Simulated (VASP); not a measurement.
A run of VASP 6.6.1 is set up as follows.

POSCAR

```
CsCl
1.0
    8.2912700000      0.0000000000      0.0000000000
    0.0000000000      8.2912700000      0.0000000000
    0.0000000000      0.0000000000      8.2912700000
Cs Cl
8 8
Direct
   -0.0021543141     -0.0034103340     -0.0055519842
    0.0051510806     -0.0024581276      0.4997733761
   -0.0031313659      0.4982948330     -0.0046150952
   -0.0000110960      0.4976388418      0.4997153633
    0.5026222762      0.0027846156      0.0012247822
    0.4971743774      0.0026350607      0.5016356963
    0.4964408348      0.5006729970      0.0002781239
    0.4965960583      0.5004764047      0.4974651652
    0.2409067610      0.2423439352      0.2539293739
    0.2610473426      0.2433430584      0.7547575944
    0.2499414444      0.7512225509      0.2524612032
    0.2351198309      0.7503441572      0.7490185460
    0.7455467015      0.2542261921      0.2439522534
    0.7430060775      0.2530011687      0.7418215786
    0.7526364477      0.7539045285      0.2578391489
    0.7524999186      0.7511266670      0.7610936563
```

File INCAR.step1:

```
SYSTEM = CsCl
PREC = Accurate ; ENCUT = 440
ISMEAR = -1 ; SIGMA = 0.02
LREAL = .False. ; LASPH = .True.
NELM = 120 ; NBANDS = 78
GGA = PE ; ALGO = Normal
EDIFF = 1E-5 ; LWAVE = .True.
LCHARG = .False. ; GGA_COMPAT = .False.
```

Contents of INCAR.step2:

```
SYSTEM = CsCl
PREC = Accurate ; ENCUT = 440
EDIFF = 1E-6 ; ISMEAR = -1
SIGMA = 0.02 ; LREAL = .False.
LASPH = .True. ; NELM = 120
ALGO = Normal ; ISIF = 2
LWAVE = .False. ; LCHARG = .True.
METAGGA = R2SCAN ; LMIXTAU = .True.
LELF = .True. ; LVHAR = .True.
NBANDS = 78 ; ISTART = 1
GGA_COMPAT = .False.
```

KPOINTS

```
regular mesh
0
Gamma
  2 2 2
  0 0 0
```

Potentials or basis: VASP PAW PBE potentials, release 64 (Cs_sv, Cl).

Run with:

```console
$ cat potpaw_PBE.64/Cs_sv/POTCAR potpaw_PBE.64/Cl/POTCAR > POTCAR
$ cp INCAR.step1 INCAR
$ mpirun -np 1 vasp_std > vasp.out
$ cp INCAR.step2 INCAR
$ mpirun -np 1 vasp_std > vasp.out
```

Task: Predict the pressure.

Result: 0.0 GPa.

Task: Predict the largest force.

Result: 0.201 eV/Å.

Forces in eV/Å, atoms in the order of the input:
```
Cs   0.010  0.067  0.100
Cs  -0.124  0.035 -0.008
Cs   0.011 -0.025  0.081
Cs  -0.040  0.000 -0.018
Cs  -0.031 -0.056  0.032
Cs   0.066 -0.061 -0.021
Cs   0.004  0.031  0.011
Cs   0.025  0.028  0.025
Cl   0.084  0.104 -0.049
Cl  -0.153  0.097 -0.031
Cl   0.003 -0.050 -0.060
Cl   0.193 -0.054  0.013
Cl   0.005 -0.020  0.036
Cl   0.100 -0.015  0.059
Cl  -0.033 -0.047 -0.047
Cl  -0.120 -0.033 -0.123
```

Caveat: the atoms stand as in a frame of molecular dynamics; the PAW data sets were made with another functional, which shifts forces and pressure a little.

The r2SCAN single point behind this (16 atoms in its input) needed 26 min of wall time on one MPI rank of virtual AMD Turin. The host was shared with other jobs.
